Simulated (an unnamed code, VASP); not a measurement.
## MgSe: VASP beside the unnamed code

```
Se Mg
1.0
     0.00000    2.77895    2.77895
     2.77895    0.00000    2.77895
     2.77895    2.77895    0.00000
Se Mg
1 1
Direct
  0.50000 0.50000 0.50000
  0.00000 0.00000 0.00000
```

Change from the starting cell: volume scaled by 1.06.

Alike in both runs: task single point; functional PBE; k mesh 8 × 8 × 8; occupations fermi-dirac, width 0.05 eV; no spin polarisation.

```csv
,VASP,unnamed code
version,VASP 6.6.1,unnamed code
potentials or method,"VASP PAW PBE potentials, release 64 (Se, Mg), cutoff 600 eV","all-electron LAPW, scalar-relativistic"
```

```tsv
	VASP	unnamed code	unnamed code less VASP
gap on the k mesh at the Fermi level (eV)	1.70	1.72	+0.018
least direct gap on the mesh (eV)	2.22	2.23	+0.008
pressure (GPa)	-1.7	-1.5	+0.12
```

The unnamed code ran all-electron here, and VASP with PAW potentials.

Run times:

|  | VASP | unnamed code |
| --- | --- | --- |
| wall time | not given | 6 s |
| run on | 1 core | 1 thread |
| processor | Intel Xeon 8259CL | Arm Neoverse V1 |
| launch command | `mpirun -np 1 vasp_std > vasp.out` | `dft run input.yaml --threads 1 --pin off --max-ram 2560MiB --backend cpu --events-out ev --progress --plain --runs-dir out` |

Each time is that of a single run on a host shared with other jobs, which can slow it. A time includes anything else that the run computed. The unnamed code was a development build. These times show the scale of the cost.
